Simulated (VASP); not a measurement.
# CdF2 (P1) in VASP: further runs

The runs below take CdF2 through single point, with PBE.

Program: VASP 6.6.1. These are calculated values, not measurements. Logs are shortened: lines on timing, memory, paths and dates and some standing lists are left out, and cuts for length are marked.

## (1) The cell of the first run

The typed cell holds 24 atoms: a = 7.599 Å, b = 7.599 Å, c = 7.599 Å, α = 60.00°, β = 60.00°, γ = 60.00°.

## (2) Single point, PBE

Contents of INCAR:

```
  PREC = Accurate
  ENCUT = 520
  EDIFF = 1E-7
  ISMEAR = -1
  SIGMA = 0.146
  LREAL = Auto
  LASPH = True
  NELM = 100
  ALGO = Normal
  ISIF = 2
  LWAVE = False
  LCHARG = False
  GGA = PE
  NBANDS = 122
```

Contents of KPOINTS:

```
Automatic mesh
0
Gamma
  2 2 2
```

Contents of POSCAR:

```
CdF2
1.0
    0.0000000000      5.3736300000      5.3736300000
    5.3736300000      0.0000000000      5.3736300000
    5.3736300000      5.3736300000      0.0000000000
Cd F
8 16
Direct
   -0.0061245378      0.0002661143      0.0086118694
    0.0051620599     -0.0041258888      0.4991739290
    0.0060054377      0.5040311670     -0.0142661478
    0.0028597987      0.4927534088      0.5006672398
    0.4864247259      0.0027794061     -0.0091402832
    0.4897937707     -0.0047190633      0.5150456023
    0.5137590418      0.5073103284     -0.0079078761
    0.5037489555      0.5017724518      0.5097644423
    0.1452717251      0.1199253577      0.1495660289
    0.3716779905      0.3776257390      0.3648181955
    0.1082249801      0.1409499724      0.5862761299
    0.3798340228      0.3713079427      0.8763412256
    0.1353390539      0.6169702789      0.1039617540
    0.3909941697      0.8683044795      0.3820344907
    0.1346899582      0.6510639921      0.5892608907
    0.3855206816      0.8746738238      0.8643757572
    0.6060128814      0.1342384943      0.1498521484
    0.8719606672      0.3697638282      0.3964787304
    0.6127084485      0.1314142395      0.6074559469
    0.8801225615      0.3414660109      0.8724521413
    0.6564517840      0.6116241721      0.1189893982
    0.8595302431      0.8615220065      0.4071096261
    0.6034785610      0.6371866876      0.6462388553
    0.8683000132      0.9116237999      0.8702614434
```

Potentials or basis: VASP PAW PBE potentials, release 64 (Cd, F).

The run is started by

```console
$ cat potpaw_PBE.64/Cd/POTCAR potpaw_PBE.64/F/POTCAR > POTCAR
$ mpirun -np 1 vasp_std > vasp.out
```

OUTCAR:

```text
PREC = Accurate
   ENCUT = 520
   EDIFF = 1E-7
   ISMEAR = -1
   LREAL = Auto
   LASPH = True
   NELM = 100
   ISIF = 2
   GGA = PE

 ion  position               nearest neighbor table
   1  0.994  0.000  0.009-  20 2.12  24 2.20  13 2.39  17 2.41  16 2.43  22 2.47   9 2.56  11 2.63
                             5 3.69   7 3.75   2 3.75   6 3.76
   2  0.005  0.996  0.499-  11 2.09  15 2.15   9 2.18  24 2.32  22 2.32  18 2.32  14 2.40  19 2.44
                             3 3.72   6 3.74   1 3.75   5 3.76   4 3.77   8 3.77
   3  0.006  0.504  0.986-  21 2.17  13 2.24  12 2.32   9 2.41  15 2.46  20 2.50  24 2.53  18 2.55
                             8 3.70   7 3.70   2 3.72   5 3.73   4 3.74
   4  0.003  0.493  0.501-  11 2.20  18 2.22  10 2.29  22 2.30  20 2.32  15 2.37  13 2.46  23 2.48
                             8 3.73   7 3.73   6 3.74   3 3.74   2 3.77
   5  0.486  0.003  0.991-   9 2.15  16 2.21  12 2.29  19 2.38  24 2.39  14 2.44  21 2.44  17 2.55
                             6 3.63   7 3.66   1 3.69   8 3.73   3 3.73   2 3.76
   6  0.490  0.995  0.515-  16 2.17  19 2.19  23 2.22  14 2.23  17 2.27  22 2.30  10 2.38  11 2.40
                             5 3.63   7 3.67   8 3.72   4 3.74   2 3.74   1 3.76
   7  0.514  0.507  0.992-  23 2.15  16 2.28  20 2.30  10 2.32  21 2.32  17 2.33  13 2.36  12 2.39
                             5 3.66   6 3.67   3 3.70   8 3.73   4 3.73   1 3.75
   8  0.504  0.502  0.510-  14 2.28  12 2.28  18 2.29  15 2.31  23 2.31  19 2.31  21 2.43  10 2.49
                             3 3.70   6 3.72   4 3.73   7 3.73   5 3.73   2 3.77
   9  0.145  0.120  0.150-   5 2.15   2 2.18   3 2.41   1 2.56
  10  0.372  0.378  0.365-   4 2.29   7 2.32   6 2.38   8 2.49
  11  0.108  0.141  0.586-   2 2.09   4 2.20   6 2.40   1 2.63
  12  0.380  0.371  0.876-   8 2.28   5 2.29   3 2.32   7 2.39
  13  0.135  0.617  0.104-   3 2.24   7 2.36   1 2.39   4 2.46
  14  0.391  0.868  0.382-   6 2.23   8 2.28   2 2.40   5 2.44
[... 8 lines left out ...]
  23  0.603  0.637  0.646-   7 2.15   6 2.22   8 2.31   4 2.48
  24  0.868  0.912  0.870-   1 2.20   2 2.32   5 2.39   3 2.53

  LATTYP: Found a face centered cubic cell.
 ALAT       =    10.7472600000

  Lattice vectors:

 A1 = (   0.0000000000,   5.3736300000,   5.3736300000)
 A2 = (   5.3736300000,   0.0000000000,   5.3736300000)
 A3 = (   5.3736300000,   5.3736300000,   0.0000000000)

Analysis of symmetry for initial positions (statically):
=====================================================================
 Subroutine PRICEL returns:
 Original cell was already a primitive cell.

 Routine SETGRP: Setting up the symmetry group for a
 face centered cubic supercell.

 Subroutine GETGRP returns: Found  1 space group operations
 (whereof  1 operations were pure point group operations)
 out of a pool of 48 trial point group operations.

The static configuration has the point symmetry C_1 .

Analysis of symmetry for dynamics (positions and initial velocities):
=====================================================================
 Subroutine PRICEL returns:
 Original cell was already a primitive cell.

 Routine SETGRP: Setting up the symmetry group for a
 face centered cubic supercell.

 Subroutine GETGRP returns: Found  1 space group operations
 (whereof  1 operations were pure point group operations)
 out of a pool of 48 trial point group operations.

The dynamic configuration has the point symmetry C_1 .

 Subroutine INISYM returns: Found  1 space group operations
 (whereof  1 operations are pure point group operations),
 and found     1 'primitive' translations

----------------------------------------------------------------------------------------

                                     Primitive cell

  volume of cell :     310.3368

  direct lattice vectors                    reciprocal lattice vectors
     0.000000000  5.373630000  5.373630000    -0.093046972  0.093046972  0.093046972
     5.373630000  0.000000000  5.373630000     0.093046972 -0.093046972  0.093046972
     5.373630000  5.373630000  0.000000000     0.093046972  0.093046972 -0.093046972

  length of vectors
     7.599460425  7.599460425  7.599460425     0.161162083  0.161162083  0.161162083

  position of ions in fractional coordinates (direct lattice)
     0.993875462  0.000266114  0.008611869
     0.005162060  0.995874111  0.499173929
     0.006005438  0.504031167  0.985733852
     0.002859799  0.492753409  0.500667240
     0.486424726  0.002779406  0.990859717
     0.489793771  0.995280937  0.515045602
[... 16 lines left out ...]
     0.603478561  0.637186688  0.646238855
     0.868300013  0.911623800  0.870261443

  ion indices of the primitive-cell ions
   primitive index   ion index
                 1           1
                 2           2
                 3           3
                 4           4
                 5           5
                 6           6
[... 16 lines left out ...]
                23          23
                24          24

----------------------------------------------------------------------------------------

 KPOINTS: Automatic mesh

Automatic generation of k-mesh.
 Grid dimensions read from file:
 generate k-points for:    2    2    2

 Generating k-lattice:

  Cartesian coordinates                     Fractional coordinates (reciprocal lattice)
    -0.046523486  0.046523486  0.046523486     0.500000000  0.000000000  0.000000000
     0.046523486 -0.046523486  0.046523486     0.000000000  0.500000000  0.000000000
     0.046523486  0.046523486 -0.046523486     0.000000000  0.000000000  0.500000000

  Length of vectors
     0.080581041  0.080581041  0.080581041

  Shift w.r.t. Gamma in fractional coordinates (k-lattice)
     0.000000000  0.000000000  0.000000000

 Subroutine IBZKPT returns following result:
 ===========================================

 Found      8 irreducible k-points:

 Following reciprocal coordinates:
            Coordinates               Weight
  0.000000  0.000000  0.000000      1.000000
  0.500000  0.000000  0.000000      1.000000
  0.000000  0.500000  0.000000      1.000000
  0.000000  0.000000  0.500000      1.000000
  0.500000  0.500000  0.500000      1.000000
  0.500000  0.500000  0.000000      1.000000
  0.000000  0.500000  0.500000      1.000000
  0.500000  0.000000  0.500000      1.000000
   k-points           NKPTS =      8   k-points in BZ     NKDIM =      8   number of bands    NBANDS=    122
   number of dos      NEDOS =    301   number of ions     NIONS =     24
   total plane-waves  NPLWV = 216000
   dimension x,y,z NGX =    60 NGY =   60 NGZ =   60
   dimension x,y,z NGXF=   120 NGYF=  120 NGZF=  120
   ions per type =               8  16
   NGX,Y,Z   is equivalent  to a cutoff of  13.13, 13.13, 13.13 a.u.
   NGXF,Y,Z  is equivalent  to a cutoff of  26.25, 26.25, 26.25 a.u.
 SYSTEM =  unknown system
   PREC   = accura    normal or accurate (medium, high low for compatibility)
   ISTART =      0    job   : 0-new  1-cont  2-samecut
   ICHARG =      2    charge: 1-file 2-atom 10-const
   ISPIN  =      1    spin polarized calculation?
   LNONCOLLINEAR =      F non collinear calculations
   LSORBIT =      F    spin-orbit coupling
   LASPH  =      T    aspherical Exc in radial PAW
   ENCUT  =  520.0 eV  38.22 Ry    6.18 a.u.  14.13 14.13 14.13*2*pi/ulx,y,z
   NELM   =    100;   NELMIN=  2; NELMDL= -5     # of ELM steps
   EDIFF  = 0.1E-06   stopping-criterion for ELM
   LREAL  =      T    real-space projection
   EDIFFG = 0.1E-05   stopping-criterion for IOM
   NSW    =      0    number of steps for IOM
   IBRION =     -1    ionic relax: 0-MD 1-quasi-New 2-CG
   NFREE  =      0    steps in history (QN), initial steepest desc. (CG)
   ISIF   =      2    stress and relaxation
   ISYM   =      2    0-nonsym 1-usesym 2-fastsym
   POTIM  = 0.5000    time-step for ionic-motion
   TEBEG  =    0.0;   TEEND  =   0.0 temperature during run
   PSTRESS=    0.0 pullay stress
   NELECT =     208.0000    total number of electrons
   NUPDOWN=      -1.0000    fix difference up-down
   EMIN   =  10.00;   EMAX   =-10.00  energy-range for DOS
   EFERMI =   0.00;   METHOD = LEGACY
   ISMEAR =    -1;   SIGMA  =   0.15  broadening in eV -4-tet -1-fermi 0-gaus
   EFERMI_NEDOS =   21; number of points for ismear=-14 and -15
   IALGO  =     38    algorithm
   IMIX   =      4    mixing-type and parameters
     AMIX     =   0.40;   BMIX     =  1.00
     AMIX_MAG =   1.60;   BMIX_MAG =  1.00
  volume/ion in A,a.u.               =      12.93        87.26
  Fermi-wavevector in a.u.,A,eV,Ry     =   1.432688  2.707387 27.927236  2.052594
  Thomas-Fermi vector in A             =   2.552288
   LORBIT       =      0    0 simple, 1 ext, 2 COOP (PROOUT), +10 PAW based schemes
   GGA     = PE    functional components
   LHFCALC =     F    Hartree Fock is set to
   AEXX    =    0.0000 exact exchange contribution
   IVDW    =     0    specifies the selected vdW correction
   LEPSILON=     F    determine dielectric tensor
   LRPA    =     F    only Hartree local field effects (RPA)
 non-spin polarized calculation
  energy-cutoff  :      520.00
  volume of cell :      310.34
 maximum number of plane-waves:      8388
 NGX is ok and might be reduce to    60

 number of electron     208.0000011 magnetization

 Free energy of the ion-electron system (eV)
  ---------------------------------------------------
  ext. energy  EPLUGINS =         0.00000000
  ---------------------------------------------------
  free energy    TOTEN  =       -84.76414161 eV

  energy without entropy =      -84.76375917  energy(sigma->0) =      -84.76395039

 E-fermi :   0.6308     XC(G=0): -10.4483

 val. band max:       -0.8909028857   @ k =   0.0000   0.0000   0.0000
 cond. band min:       1.7408337848   @ k =   0.0000   0.0000   0.0000
 fundamental gap:      2.6317366705
 Fermi energy:         0.6308091078

 k-point     1 :       0.0000    0.0000    0.0000
  band No.  band energies     occupation
      1     -22.4044      2.00000
      2     -22.2228      2.00000
      3     -22.0469      2.00000
      4     -21.9099      2.00000
      5     -21.8304      2.00000
      6     -21.7025      2.00000
[... 108 lines left out ...]
    115       7.8597      0.00000
    116       7.9045      0.00000
[... 831 lines left out ...]
    115       9.0431      0.00000
    116       9.2287      0.00000
 [bands above 116 left out]

------------------------ aborting loop because EDIFF is reached ----------------------------------------

  FORCE on cell =-STRESS in cart. coord.  units (eV):
  Direction    XX          YY          ZZ          XY          YZ          ZX
  --------------------------------------------------------------------------------------
  -------------------------------------------------------------------------------------
  Total       19.9442993     19.5855340     19.1719758     -0.0584350     -0.4071509      2.1605690
  in kB      102.9665330    101.1143336     98.9792545     -0.3016828     -2.1019998     11.1543803
  external PRESSURE =     101.0200404 kB  Pullay stress =       0.0000000 kB

 VOLUME and BASIS-vectors are now :
 -----------------------------------------------------------------------------
  energy-cutoff  :      520.00
  volume of cell :      310.34
      direct lattice vectors                 reciprocal lattice vectors
     0.000000000  5.373630000  5.373630000    -0.093046972  0.093046972  0.093046972
     5.373630000  0.000000000  5.373630000     0.093046972 -0.093046972  0.093046972
     5.373630000  5.373630000  0.000000000     0.093046972  0.093046972 -0.093046972

 POSITION                                       TOTAL-FORCE (eV/Angst)
 -----------------------------------------------------------------------------------
      0.04771      5.38700      5.34215        -0.200140      0.724630     -0.835886
      8.03384      2.71012      5.37920         0.359497     -0.778949     -0.642097
      8.00545      5.32924      2.74075        -0.038299      0.395591      0.214159
      5.33827      2.70577      2.66324         0.050362     -0.416689      0.604853
      5.33945      7.93838      2.62880         0.042543      1.538009      1.174054
      8.11594      5.39963      7.98024        -0.363011     -1.436429      0.698343
[... 16 lines left out ...]
      6.89665      6.71552      6.66688        -1.092464      0.348241      0.067838
      9.57519      9.34239      9.56465        -0.361114     -0.170792     -0.949845
 -----------------------------------------------------------------------------------
    total drift:                               -0.004567      0.003685      0.004330

  FREE ENERGIE OF THE ION-ELECTRON SYSTEM (eV)
  ---------------------------------------------------
  free  energy   TOTEN  =       -84.7641416133 eV

  energy  without entropy=      -84.7637591686  energy(sigma->0) =      -84.76395039
```

Wall time 13 min (1 thread of Intel Xeon Platinum 8259CL at 2.50GHz (Skylake/Cascade Lake), shared host); peak memory 0.58 GiB.

Results:

- Free energy: -84.7641 eV
- Pressure: 10.1 GPa
- Largest force: 2.504 eV/Å
- Band gap on the k mesh: 2.63 eV

Forces on the atoms (eV/Å):
```
Cd  -0.200  0.725 -0.836
Cd   0.359 -0.779 -0.642
Cd  -0.038  0.396  0.214
Cd   0.050 -0.417  0.605
Cd   0.043  1.538  1.174
Cd  -0.363 -1.436  0.698
Cd   0.266  0.617 -1.407
Cd  -0.612 -0.297  0.060
F   -0.255 -1.622 -0.334
F    0.760 -0.003  0.356
F    0.624  2.313  0.728
F   -0.201 -0.367 -0.175
F    0.783 -0.159  0.242
F   -0.801 -0.263 -0.106
F   -0.152  1.165 -1.316
F    1.319 -0.015 -0.922
F   -0.832 -0.074  0.312
F    0.063 -1.449  0.075
F    0.715  0.683  0.395
F    0.651  0.152  1.233
F    0.208 -0.541 -0.068
F   -0.934 -0.343  0.596
F   -1.092  0.348  0.068
F   -0.361 -0.171 -0.950
```

Levels at points of the mesh, in eV from the valence-band top:
```tsv
k point	band 102	band 103	band 104	band 105	band 106	band 107
(0.00, 0.00, 0.00)	-0.07	-0.04	0.00	2.63	6.17	6.45
(0.50, 0.00, 0.00)	-0.16	-0.15	-0.09	4.24	4.71	6.12
(0.00, 0.50, 0.00)	-0.26	-0.10	-0.05	4.39	4.52	6.41
(0.00, 0.00, 0.50)	-0.15	-0.08	-0.02	4.14	4.84	6.16
(0.50, 0.50, 0.50)	-0.20	-0.13	-0.11	4.29	4.62	6.39
(0.50, 0.50, 0.00)	-0.14	-0.14	-0.04	4.60	4.82	6.07
(0.00, 0.50, 0.50)	-0.15	-0.12	-0.06	4.63	4.80	6.05
(0.50, 0.00, 0.50)	-0.19	-0.09	0.00	4.55	4.93	5.94
```

Caveat: the k points lie up to 0.51 Å⁻¹ apart; the atoms stand as in a frame of molecular dynamics; forces of over 1 eV/Å act on the atoms, so gaps and moduli don't describe the material at rest. PBE gaps usually lie below the measured ones, often by a third to a half.

## (3) Single point, PBE

This run uses another cell than the first one, of 13.19 Å³/atom.

Contents of INCAR:

```
SYSTEM = CdF2
PREC = Accurate
ENCUT = 520
EDIFF = 1E-6
ISMEAR = -1
SIGMA = 0.146
LREAL = Auto
LASPH = .True.
NELM = 100
ALGO = Normal
ISIF = 2
LWAVE = .False.
LCHARG = .False.
GGA = PE
NBANDS = 122
```

Contents of KPOINTS:

```
Automatic mesh
0
Gamma
  2 2 2
  0 0 0
```

Contents of POSCAR:

```
CdF2
1.0
    0.0000000000      5.4090960000      5.4090960000
    5.4090960000      0.0000000000      5.4090960000
    5.4090960000      5.4090960000      0.0000000000
Cd F
8 16
Direct
   -0.0148631121     -0.0050097096      0.0216790384
    0.0066368761     -0.0052649278      0.4947794419
    0.0137265081      0.5067201617     -0.0258222446
    0.0065863131      0.4837214943      0.5030803668
    0.4773598028      0.0064576410     -0.0186838984
    0.4824066720     -0.0136083737      0.5314226259
    0.5223721302      0.5128503913     -0.0134602899
    0.5113630817      0.4987323205      0.5162309931
    0.1398922297      0.1285579882      0.1587820774
    0.3627550703      0.3963684505      0.3458631535
    0.1200112736      0.1480736337      0.5600138175
    0.3760149570      0.3751911595      0.8665309323
    0.1378532568      0.6190913417      0.0916712330
    0.4072809024      0.8517067362      0.3873467027
    0.1552588455      0.6514543280      0.5721682514
    0.3720487675      0.8779048292      0.8699896434
    0.6004973844      0.1366814344      0.1593660013
    0.8508608462      0.3754534954      0.4238275675
    0.6032998860      0.1461499297      0.5930562149
    0.8840919998      0.3393627142      0.8656574962
    0.6837776590      0.5989316884      0.1240972614
    0.8640540859      0.8490417807      0.4161749949
    0.5925040894      0.6297531972      0.6645976518
    0.8585280239      0.9242306848      0.8769915527
```

Potentials or basis: VASP PAW PBE potentials, release 64 (Cd, F).

The run is started by

```console
$ cat potpaw_PBE.64/Cd/POTCAR potpaw_PBE.64/F/POTCAR > POTCAR
$ mpirun -np 1 vasp_std > vasp.out
```

Wall time 10 min (1 thread of Intel Xeon Platinum 8259CL at 2.50GHz (Skylake/Cascade Lake), shared host); peak memory 0.58 GiB.

Results (log left out):

```
Free energy            : -83.5357 eV
Pressure               : 10.3 GPa
Largest force          : 3.163 eV/Å
Band gap on the k mesh : 2.20 eV
```

Forces in eV/Å, atoms in the order of the input:
```
Cd   0.226  0.490 -0.914
Cd   0.825 -0.156 -0.985
Cd  -0.324  0.518  0.613
Cd   0.364 -0.524  1.315
Cd   0.579  2.010  1.495
Cd  -1.175 -2.158  1.415
Cd   0.938  1.748 -2.463
Cd  -0.650 -1.234 -0.079
F   -0.648 -1.551  0.073
F    0.621  0.259  0.448
F    0.001  2.565  0.250
F   -0.102  0.229 -0.728
F    0.871 -0.229  0.199
F   -0.537 -0.821  0.346
F    0.306  0.784 -1.574
F    1.591  0.215 -0.972
F   -0.813  0.102  0.372
F   -0.588 -0.863  0.192
F    0.294  0.992 -0.129
F    0.391  0.542  0.943
F    0.343 -1.407 -0.494
F   -0.606 -0.549  0.366
F   -1.137 -0.167  1.048
F   -0.770 -0.792 -0.737
```

Stress tensor (GPa, compression positive):
```
10.84  0.19  0.58
 0.19 10.15 -0.22
 0.58 -0.22  9.88
```

Levels at points of the mesh, in eV from the valence-band top:
| k point | band 100 | band 101 | band 102 | band 103 | band 104 | band 105 | band 106 | band 107 | band 108 | band 109 |
| --- | --- | --- | --- | --- | --- | --- | --- | --- | --- | --- |
| (0.00, 0.00, 0.00) | -0.40 | -0.32 | -0.29 | -0.05 | 0.00 | 2.20 | 5.66 | 5.75 | 6.20 | 6.65 |
| (0.50, 0.00, 0.00) | -0.51 | -0.41 | -0.35 | -0.23 | -0.08 | 3.76 | 4.16 | 5.61 | 6.22 | 6.38 |
| (0.00, 0.50, 0.00) | -0.54 | -0.43 | -0.33 | -0.26 | -0.09 | 3.78 | 4.11 | 5.66 | 6.20 | 6.56 |
| (0.00, 0.00, 0.50) | -0.50 | -0.45 | -0.33 | -0.09 | -0.02 | 3.56 | 4.49 | 5.67 | 5.78 | 6.61 |
| (0.50, 0.50, 0.50) | -0.55 | -0.48 | -0.27 | -0.21 | -0.09 | 3.71 | 4.20 | 5.71 | 6.06 | 6.58 |
| (0.50, 0.50, 0.00) | -0.51 | -0.38 | -0.30 | -0.19 | -0.04 | 4.01 | 4.34 | 5.49 | 5.92 | 6.03 |
| (0.00, 0.50, 0.50) | -0.43 | -0.40 | -0.28 | -0.22 | -0.09 | 4.02 | 4.33 | 5.47 | 5.91 | 6.06 |
| (0.50, 0.00, 0.50) | -0.50 | -0.41 | -0.34 | -0.19 | -0.02 | 4.08 | 4.27 | 5.44 | 5.73 | 6.19 |

Caveat: the k points lie up to 0.50 Å⁻¹ apart; the atoms stand as in a frame of molecular dynamics; forces of over 1 eV/Å act on the atoms, so gaps and moduli don't describe the material at rest.
